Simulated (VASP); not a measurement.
A run of VASP 6.6.1 is set up as follows.

File POSCAR:

```
MnCo
1.0
    2.8536000000      0.0000000000      0.0000000000
    0.0000000000      2.8536000000      0.0000000000
    0.0000000000      0.0000000000      2.8536000000
Mn Co
1 1
Direct
    0.0000000000      0.0000000000      0.0000000000
    0.5000000000      0.5000000000      0.5000000000
```

INCAR.step1

```
PREC = Accurate
ENCUT = 660
ISMEAR = 0
SIGMA = 0.1
LREAL = False
LASPH = True
NELM = 200
ISPIN = 2
MAGMOM = 4 2.5
LMAXMIX = 4
NBANDS = 22
GGA = PE
ALGO = Normal
EDIFF = 1E-5
LWAVE = True
LCHARG = False
GGA_COMPAT = False
```

File INCAR.step2:

```
PREC = Accurate
ENCUT = 660
EDIFF = 1E-6
ISMEAR = 0
SIGMA = 0.1
LREAL = False
LASPH = True
NELM = 200
ALGO = Normal
ISIF = 2
LWAVE = False
LCHARG = True
ISPIN = 2
MAGMOM = 4 2.5
LORBIT = 11
LMAXMIX = 4
METAGGA = R2SCAN
LMIXTAU = True
LELF = True
LVHAR = True
NBANDS = 22
ISTART = 1
GGA_COMPAT = False
```

The input KPOINTS:

```
Automatic mesh
0
Gamma
  7 7 7
```

Potentials or basis: VASP PAW PBE potentials, release 64 (Mn_pv, Co).

The run is started by

```sh
$ cat potpaw_PBE.64/Mn_pv/POTCAR potpaw_PBE.64/Co/POTCAR > POTCAR
$ cp INCAR.step1 INCAR
$ mpirun -np 1 vasp_std > vasp.out
$ cp INCAR.step2 INCAR
$ mpirun -np 1 vasp_std > vasp.out
```

Problem. Predict the site moments.

Solution. Mn +3.13; Co +1.03 μB.

Problem. Predict the net moment.

Solution. 4.08 μB per cell.

Problem. Predict the pressure.

Solution. -2.0 GPa.

Caveat: the PAW data sets were made with another functional, which shifts forces and pressure a little.

Cost: the r2SCAN single point behind this (2 atoms in its input) needed 64 s of wall time on one MPI rank of Intel Xeon 8481C. The host was shared, so the time is rough.
